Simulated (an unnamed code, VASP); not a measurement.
One calculation of Pb, two programs

```
Pb
1.0
    -1.50718    1.50718    1.50718
     1.50718   -1.50718    1.50718
     1.50718    1.50718   -1.50718
Pb
1
Direct
  0.00000 0.00000 0.00000
```

Alike in both runs: task relaxation of cell and atoms; functional PBEsol; k mesh 10 × 10 × 10; occupations gaussian, width 0.1 eV; no spin polarisation.

|  | VASP | unnamed code |
| --- | --- | --- |
| version | VASP 6.6.1 | unnamed code |
| potentials or method | VASP PAW PBE potentials, release 64 (Pb_d), cutoff 600 eV | scalar-relativistic, plane waves, PAW |
| valence electrons in the cell | 14 | 14 |

|  | VASP | unnamed code | unnamed code less VASP |
| --- | --- | --- | --- |
| gap on the k mesh at the Fermi level, each at its own relaxed structure (eV) | none | none | - |
| relaxed volume (Å³/atom) | 29.75 | 30.13 | +0.377 |
| relaxed cell length with the largest relative difference (Å) | 3.381 | 3.395 | +0.0142 |

VASP's potentials were made for PBE, not for PBEsol. A gap of «none» marks a metal or a gap that the smearing closes.

Neither program's run includes spin-orbit coupling. Noted on VASP's run: the volume moved by over 15 %.

Run times:

- unnamed code: 8.7 s of wall time on 1 thread of an Arm Neoverse V2, started by `dft run input.yaml --threads 1 --pin off --max-ram 2560MiB --backend cpu --events-out ev --progress --plain --runs-dir out`.

Each time is that of a single run on a shared host, so it is rough. The unnamed code's time covers its whole relaxation, of 12 steps. The unnamed code was a development build.
